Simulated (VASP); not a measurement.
# CoH4 (P-1) in VASP: single point with PBE

Aim: the single point of CoH4 with PBE.

Everything below comes from runs of VASP 6.6.1. Logs are shortened: lines on timing, memory, paths and dates and some standing lists are left out, and cuts for length are marked.

## Step 1: The cell of the first run

The typed cell holds 10 atoms: a = 2.551 Å, b = 2.551 Å, c = 10.730 Å, α = 88.28°, β = 88.21°, γ = 90.00°.

## Step 2: Single point, PBE

The input, INCAR:

```
PREC = Accurate
ENCUT = 520
EDIFF = 1E-6
ISMEAR = 0
SIGMA = 0.1
LREAL = False
LASPH = True
NELM = 80
ALGO = Normal
ISIF = 2
LWAVE = False
LCHARG = True
GGA = PE
LELF = True
LVHAR = True
NBANDS = 24
```

The input, KPOINTS:

```
Automatic mesh
0
Gamma
  14 14 4
```

The input, POSCAR:

```
CoH4
1.0
    2.5511680249     -0.0012451617     -0.0070717840
    0.0012147954      2.5511699573     -0.0064649151
    0.3649457717      0.3492152195     10.7185110555
Co H
2 8
Direct
    0.7498368433      0.7618402973      0.7501706613
    0.2501631567      0.2381597027      0.2498293387
    0.7374676980      0.2499754151      0.8441515460
    0.7378235996      0.2262578727      0.3438091923
    0.7625032884      0.2500482297      0.1558488538
    0.7622060228      0.2737101862      0.6561912174
    0.2625323020      0.7500245849      0.1558484540
    0.2621764004      0.7737421273      0.6561908077
    0.2374967116      0.7499517703      0.8441511462
    0.2377939772      0.7262898138      0.3438087826
```

Potentials or basis: VASP PAW PBE potentials, release 64 (Co, H).

On the command line:

```console
$ cat potpaw_PBE.64/Co/POTCAR potpaw_PBE.64/H/POTCAR > POTCAR
$ mpirun -np 1 vasp_std > vasp.out
```

OUTCAR:

```text
PREC = Accurate
   ENCUT = 520
   EDIFF = 1E-6
   ISMEAR = 0
   LREAL = False
   LASPH = True
   NELM = 80
   ISIF = 2
   GGA = PE

 ion  position               nearest neighbor table
   1  0.750  0.762  0.750-   8 1.63   3 1.63   6 1.63   6 1.63   9 1.63   8 1.63   9 1.63   3 1.63

   2  0.250  0.238  0.250-   4 1.63   7 1.63  10 1.63  10 1.63   5 1.63   4 1.63   5 1.63   7 1.63

   3  0.737  0.250  0.844-   1 1.63   1 1.63
   4  0.738  0.226  0.344-   2 1.63   2 1.63
   5  0.763  0.250  0.156-   2 1.63   2 1.63
   6  0.762  0.274  0.656-   1 1.63   1 1.63
   7  0.263  0.750  0.156-   2 1.63   2 1.63
   8  0.262  0.774  0.656-   1 1.63   1 1.63
   9  0.237  0.750  0.844-   1 1.63   1 1.63
  10  0.238  0.726  0.344-   2 1.63   2 1.63

  LATTYP: Found a triclinic cell.
 ALAT       =     2.5511781302
 B/A-ratio  =     1.4142170975
 C/A-ratio  =     5.1692804700
 COS(alpha) =     0.0006881951
 COS(beta)  =     0.4123062466
 COS(gamma) =     0.7071084634

  Lattice vectors:

 A1 = (  -2.5511680249,   0.0012451617,   0.0070717840)
 A2 = (  -2.5499532295,   2.5524151190,   0.0006068689)
 A3 = (  -5.4697114123,  -5.4490648107, -10.6914376573)

Analysis of symmetry for initial positions (statically):
=====================================================================
 Subroutine PRICEL returns:
 Original cell was already a primitive cell.

 Routine SETGRP: Setting up the symmetry group for a
 triclinic supercell.

 Subroutine GETGRP returns: Found  2 space group operations
 (whereof  2 operations were pure point group operations)
 out of a pool of  2 trial point group operations.

The static configuration has the point symmetry S_2 .

Analysis of symmetry for dynamics (positions and initial velocities):
=====================================================================
 Subroutine PRICEL returns:
 Original cell was already a primitive cell.

 Routine SETGRP: Setting up the symmetry group for a
 triclinic supercell.

 Subroutine GETGRP returns: Found  2 space group operations
 (whereof  2 operations were pure point group operations)
 out of a pool of  2 trial point group operations.

The dynamic configuration has the point symmetry S_2 .

 Subroutine INISYM returns: Found  2 space group operations
 (whereof  2 operations are pure point group operations),
 and found     1 'primitive' translations

----------------------------------------------------------------------------------------

                                     Primitive cell

  volume of cell :      69.7734

  direct lattice vectors                    reciprocal lattice vectors
     2.551168025 -0.001245162 -0.007071784     0.391940239 -0.000220430 -0.013337669
     0.001214795  2.551169957 -0.006464915     0.000155886  0.391944573 -0.012775086
     0.364945772  0.349215220 10.718511056     0.000258686  0.000236258  0.093280035

  length of vectors
     2.551178130  2.551178438 10.730406140     0.392167174  0.392152745  0.093280693

  position of ions in fractional coordinates (direct lattice)
     0.749836843  0.761840297  0.750170661
     0.250163157  0.238159703  0.249829339
     0.737467698  0.249975415  0.844151546
     0.737823600  0.226257873  0.343809192
     0.762503288  0.250048230  0.155848854
     0.762206023  0.273710186  0.656191217
     0.262532302  0.750024585  0.155848454
     0.262176400  0.773742127  0.656190808
     0.237496712  0.749951770  0.844151146
     0.237793977  0.726289814  0.343808783

  ion indices of the primitive-cell ions
   primitive index   ion index
                 1           1
                 2           2
                 3           3
                 4           4
                 5           5
                 6           6
                 7           7
                 8           8
                 9           9
                10          10

----------------------------------------------------------------------------------------

 KPOINTS: Automatic mesh

Automatic generation of k-mesh.
 Grid dimensions read from file:
 generate k-points for:   14   14    4

 Generating k-lattice:

  Cartesian coordinates                     Fractional coordinates (reciprocal lattice)
     0.027995731 -0.000015745 -0.000952691     0.071428571  0.000000000 -0.000000000
     0.000011135  0.027996041 -0.000912506     0.000000000  0.071428571  0.000000000
     0.000064671  0.000059064  0.023320009    -0.000000000  0.000000000  0.250000000

  Length of vectors
     0.028011941  0.028010910  0.023320173

  Shift w.r.t. Gamma in fractional coordinates (k-lattice)
     0.000000000  0.000000000  0.000000000

 Subroutine IBZKPT returns following result:
 ===========================================

 Found    396 irreducible k-points:

 Following reciprocal coordinates:
            Coordinates               Weight
  0.000000  0.000000  0.000000      1.000000
  0.071429  0.000000  0.000000      2.000000
  0.142857 -0.000000  0.000000      2.000000
  0.214286 -0.000000  0.000000      2.000000
  0.285714  0.000000  0.000000      2.000000
  0.357143 -0.000000  0.000000      2.000000
[... 16 lines left out ...]
  0.000000  0.142857 -0.000000      2.000000
  0.071429  0.142857 -0.000000      2.000000
 [... further k-points ...]
   k-points           NKPTS =    396   k-points in BZ     NKDIM =    396   number of bands    NBANDS=     24
   number of dos      NEDOS =    301   number of ions     NIONS =     10
   total plane-waves  NPLWV =  32000
   dimension x,y,z NGX =    20 NGY =   20 NGZ =   80
   dimension x,y,z NGXF=    40 NGYF=   40 NGZF=  160
   ions per type =               2   8
   NGX,Y,Z   is equivalent  to a cutoff of  13.03, 13.03, 12.39 a.u.
   NGXF,Y,Z  is equivalent  to a cutoff of  26.07, 26.07, 24.79 a.u.
 SYSTEM =  unknown system
   PREC   = accura    normal or accurate (medium, high low for compatibility)
   ISTART =      0    job   : 0-new  1-cont  2-samecut
   ICHARG =      2    charge: 1-file 2-atom 10-const
   ISPIN  =      1    spin polarized calculation?
   LNONCOLLINEAR =      F non collinear calculations
   LSORBIT =      F    spin-orbit coupling
   LASPH  =      T    aspherical Exc in radial PAW
   ENCUT  =  520.0 eV  38.22 Ry    6.18 a.u.   4.74  4.74 19.95*2*pi/ulx,y,z
   NELM   =     80;   NELMIN=  2; NELMDL= -5     # of ELM steps
   EDIFF  = 0.1E-05   stopping-criterion for ELM
   LREAL  =      F    real-space projection
   EDIFFG = 0.1E-04   stopping-criterion for IOM
   NSW    =      0    number of steps for IOM
   IBRION =     -1    ionic relax: 0-MD 1-quasi-New 2-CG
   NFREE  =      0    steps in history (QN), initial steepest desc. (CG)
   ISIF   =      2    stress and relaxation
   ISYM   =      2    0-nonsym 1-usesym 2-fastsym
   POTIM  = 0.5000    time-step for ionic-motion
   TEBEG  =    0.0;   TEEND  =   0.0 temperature during run
   PSTRESS=    0.0 pullay stress
   NELECT =      26.0000    total number of electrons
   NUPDOWN=      -1.0000    fix difference up-down
   EMIN   =  10.00;   EMAX   =-10.00  energy-range for DOS
   EFERMI =   0.00;   METHOD = LEGACY
   ISMEAR =     0;   SIGMA  =   0.10  broadening in eV -4-tet -1-fermi 0-gaus
   EFERMI_NEDOS =   21; number of points for ismear=-14 and -15
   IALGO  =     38    algorithm
   IMIX   =      4    mixing-type and parameters
     AMIX     =   0.40;   BMIX     =  1.00
     AMIX_MAG =   1.60;   BMIX_MAG =  1.00
  volume/ion in A,a.u.               =       6.98        47.09
  Fermi-wavevector in a.u.,A,eV,Ry     =   1.178065  2.226220 18.882677  1.387838
  Thomas-Fermi vector in A             =   2.314401
   LORBIT       =      0    0 simple, 1 ext, 2 COOP (PROOUT), +10 PAW based schemes
   GGA     = PE    functional components
   LHFCALC =     F    Hartree Fock is set to
   AEXX    =    0.0000 exact exchange contribution
   IVDW    =     0    specifies the selected vdW correction
   LEPSILON=     F    determine dielectric tensor
   LRPA    =     F    only Hartree local field effects (RPA)
 non-spin polarized calculation
 Gauss-broadening in eV      SIGMA  =   0.10
  energy-cutoff  :      520.00
  volume of cell :       69.77
 maximum number of plane-waves:      1897
   NGX =  9   NGY =  9   NGZ = 39

 number of electron      25.9999988 magnetization

 Free energy of the ion-electron system (eV)
  ---------------------------------------------------
  ext. energy  EPLUGINS =         0.00000000
  ---------------------------------------------------
  free energy    TOTEN  =       -39.51160643 eV

  energy without entropy =      -39.50647340  energy(sigma->0) =      -39.50903991

 E-fermi :   1.6476     XC(G=0):  -9.0224

 val. band max:        1.6250593893   @ k =   0.2143   0.2143   0.5000
 cond. band min:       1.6479498440   @ k =  -0.2143   0.2143   0.5000
 fundamental gap:      0.0228904547
 Fermi energy:         1.6476116683

 k-point     1 :       0.0000    0.0000    0.0000
  band No.  band energies     occupation
      1      -8.9489      2.00000
      2      -8.8251      2.00000
      3      -5.3419      2.00000
      4      -4.9373      2.00000
      5      -2.9778      2.00000
      6      -2.9759      2.00000
[... 16 lines left out ...]
     23      16.7520      0.00000
     24      16.7526      0.00000

 k-point     2 :       0.0714    0.0000    0.0000
  band No.  band energies     occupation
      1      -8.8318      2.00000
      2      -8.7079      2.00000
      3      -5.2841      2.00000
      4      -4.8901      2.00000
      5      -2.9475      2.00000
      6      -2.9454      2.00000
[... 16 lines left out ...]
     23      16.6402      0.00000
     24      16.6585      0.00000
[... 565 lines left out ...]
     23      16.5840      0.00000
     24      16.7047      0.00000

 k-point    24 :       0.0714    0.1429   -0.0000
  band No.  band energies     occupation
      1      -8.3684      2.00000
      2      -8.2446      2.00000
      3      -5.0620      2.00000
      4      -4.7097      2.00000
      5      -2.8306      2.00000
      6      -2.8274      2.00000
[... 16 lines left out ...]
     23      15.2439      0.00000
     24      16.7547      0.00000

 [... further k-points ...]
[... 5 lines left out ...]
  --------------------------------------------------------------------------------------
  -------------------------------------------------------------------------------------
  Total       -0.2053259     -0.2063321     -0.1082435     -0.0000507     -0.0011151     -0.0007989
  in kB       -4.7148137     -4.7379183     -2.4855493     -0.0011643     -0.0256045     -0.0183439
  external PRESSURE =      -3.9794271 kB  Pullay stress =       0.0000000 kB

 VOLUME and BASIS-vectors are now :
 -----------------------------------------------------------------------------
  energy-cutoff  :      520.00
  volume of cell :       69.77
      direct lattice vectors                 reciprocal lattice vectors
     2.551168025 -0.001245162 -0.007071784     0.391940239 -0.000220430 -0.013337669
     0.001214795  2.551169957 -0.006464915     0.000155886  0.391944573 -0.012775086
     0.364945772  0.349215220 10.718511056     0.000258686  0.000236258  0.093280035

 POSITION                                       TOTAL-FORCE (eV/Angst)
 -----------------------------------------------------------------------------------
      2.18766      2.20462      8.03048        -0.000010     -0.000078      0.000027
      0.72967      0.69452      2.67449         0.000010      0.000078     -0.000027
      2.18978      0.93160      9.04122         0.000023     -0.000019     -0.000503
      2.00806      0.69637      3.67844         0.000013      0.000019     -0.000473
      2.00245      0.69139      1.66346        -0.000015      0.000006      0.000499
      2.18432      0.92648      7.02623        -0.000025     -0.000002      0.000473
      0.72755      1.96754      1.66376        -0.000023      0.000019      0.000503
      0.90927      2.20277      7.02653        -0.000013     -0.000019      0.000473
      0.91487      2.20775      9.04152         0.000015     -0.000006     -0.000499
      0.73301      1.97266      3.67874         0.000025      0.000002     -0.000473
 -----------------------------------------------------------------------------------
    total drift:                               -0.000000      0.000000      0.000000

  FREE ENERGIE OF THE ION-ELECTRON SYSTEM (eV)
  ---------------------------------------------------
  free  energy   TOTEN  =       -39.5116064269 eV

  energy  without entropy=      -39.5064734015  energy(sigma->0) =      -39.50903991
```

It took 8.8 min on 1 thread of Intel Xeon Platinum 8259CL at 2.50GHz (Skylake/Cascade Lake), shared host; peak memory 0.6 GiB.

Results:

* Free energy: -39.5116 eV
* Pressure: -0.4 GPa
* Band gap on the k mesh: zero (bands 13 and 14 overlap by 2.61 eV)

Levels at points of the mesh, in eV from the Fermi level:
| k point | band 10 | band 11 | band 12 | band 13 | band 14 | band 15 | band 16 | band 17 |
| --- | --- | --- | --- | --- | --- | --- | --- | --- |
| (0.00, 0.00, 0.00) | -1.09 | -1.09 | -1.09 | -0.39 | -0.39 | 3.87 | 6.04 | 6.44 |
| (0.50, 0.00, 0.00) | -1.84 | -1.21 | -1.21 | -0.93 | -0.93 | 1.08 | 1.08 | 3.91 |
| (0.00, 0.50, 0.00) | -1.84 | -1.21 | -1.21 | -0.93 | -0.93 | 1.07 | 1.08 | 3.88 |
| (0.50, 0.50, 0.00) | -2.38 | -1.02 | -1.01 | -0.06 | -0.06 | 5.34 | 5.36 | 5.67 |
| (0.00, 0.00, 0.50) | -1.09 | -1.09 | -1.09 | -0.39 | -0.39 | 4.64 | 4.64 | 6.48 |
| (0.50, 0.00, 0.50) | -1.84 | -1.21 | -1.21 | -0.93 | -0.93 | 1.07 | 1.08 | 3.83 |
| (0.00, 0.50, 0.50) | -1.84 | -1.21 | -1.21 | -0.93 | -0.93 | 1.07 | 1.08 | 3.83 |
| (0.50, 0.50, 0.50) | -2.42 | -1.02 | -1.02 | -0.06 | -0.06 | 5.50 | 5.51 | 5.51 |

Caveat: the run has no spin polarisation. Spin polarisation is off, so any magnetic state and its effect on volume and gap are missing.

The gap in the log of VASP goes by the Fermi energy; the results here count the filled bands.